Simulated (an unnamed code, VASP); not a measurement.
**CsMg2Br2: VASP beside the unnamed code**

Contents of INCAR:

```
  PREC = Accurate
  ENCUT = 600
  EDIFF = 1E-7
  ISMEAR = 0
  SIGMA = 0.1
  LREAL = False
  LASPH = True
  NELM = 100
  ALGO = Normal
  ISIF = 3
  LWAVE = False
  LCHARG = False
  GGA = PE
  IBRION = 2
  NSW = 90
  EDIFFG = -0.04
```

The input KPOINTS:

```
Automatic mesh
0
Gamma
  3 3 4
```

POSCAR

```
CsMg2Br2
1.0
    5.9343773400      0.0000000000      0.0000000000
   -2.9671886700      5.1393215400      0.0000000000
    0.0000000000      0.0000000000      5.2210592400
Cs Mg Br
1 2 2
Direct
    0.0000000000      0.0000000000      0.5000000000
    0.3333333300      0.6666666700      0.5000000000
    0.6666666700      0.3333333300      0.5000000000
    0.3333333300      0.6666666700      0.0000000000
    0.6666666700      0.3333333300      0.0000000000
```

Input for the unnamed code:

```yaml
crystal:
  lattice:
    - [5.93437734, 0.0, 0.0]
    - [-2.96718867, 5.13932154, 0.0]
    - [0.0, 0.0, 5.22105924]
  atoms:
    - { symbol: Cs, position: [0.0, 0.0, 0.5] }
    - { symbol: Mg, position: [0.33333333, 0.66666667, 0.5] }
    - { symbol: Mg, position: [0.66666667, 0.33333333, 0.5] }
    - { symbol: Br, position: [0.33333333, 0.66666667, 0.0] }
    - { symbol: Br, position: [0.66666667, 0.33333333, 0.0] }
basis:
  ecutwfc: 420
kpoints:
  mp_grid: { grid: [3, 3, 4] }
hamiltonian:
  xc: pbe
scf:
  occupations: { method: gaussian, width: 0.1 }
  lower_state_search: "off"
output:
  forces: true
  stress: true
  eigenvalues: true
relax:
  adjacent_minimum: "off"
  f_tol: 0.04
  max_steps: 70
  cell: { stress_tol: 0.4 }
```

Alike in both runs: task relaxation of cell and atoms; functional PBE; k mesh 3 × 3 × 4; occupations gaussian, width 0.1 eV; no spin polarisation.

|  | VASP | unnamed code |
| --- | --- | --- |
| version | VASP 6.6.1 | unnamed code |
| potentials or method | VASP PAW PBE potentials, release 64 (Cs_sv, Mg, Br), cutoff 600 eV | scalar-relativistic, plane waves, PAW |
| valence electrons in the cell | 27 | 43 |

|  | VASP | unnamed code | unnamed code less VASP |
| --- | --- | --- | --- |
| gap on the k mesh at the Fermi level, each at its own relaxed structure (eV) | none | none | - |
| relaxed volume (Å³/atom) | 44.01 | 44.10 | +0.086 |
| relaxed cell length with the largest relative difference (Å) | 5.402 | 5.413 | +0.0113 |

A gap of «none» marks a metal or a gap that the smearing closes. VASP's potentials hold 27 valence electrons a cell and the unnamed code's 43, so a difference there can come from the potentials and not from the codes.

The k mesh is coarse, so the values compare programs but aren't converged. Spin-orbit coupling is off throughout. Noted on VASP's run: the volume moved by over 15 %.

Time and hardware:

- unnamed code: 24 s of wall time on 1 thread of an Arm Neoverse V1, started by `dft run input.yaml --threads 1 --pin off --max-ram 2048MiB --backend cpu --events-out ev --progress --plain --runs-dir out`.

Each time is that of a single run on a host shared with other jobs, which can slow it. The unnamed code's time covers its whole relaxation, of 7 steps. The unnamed code was a development build.
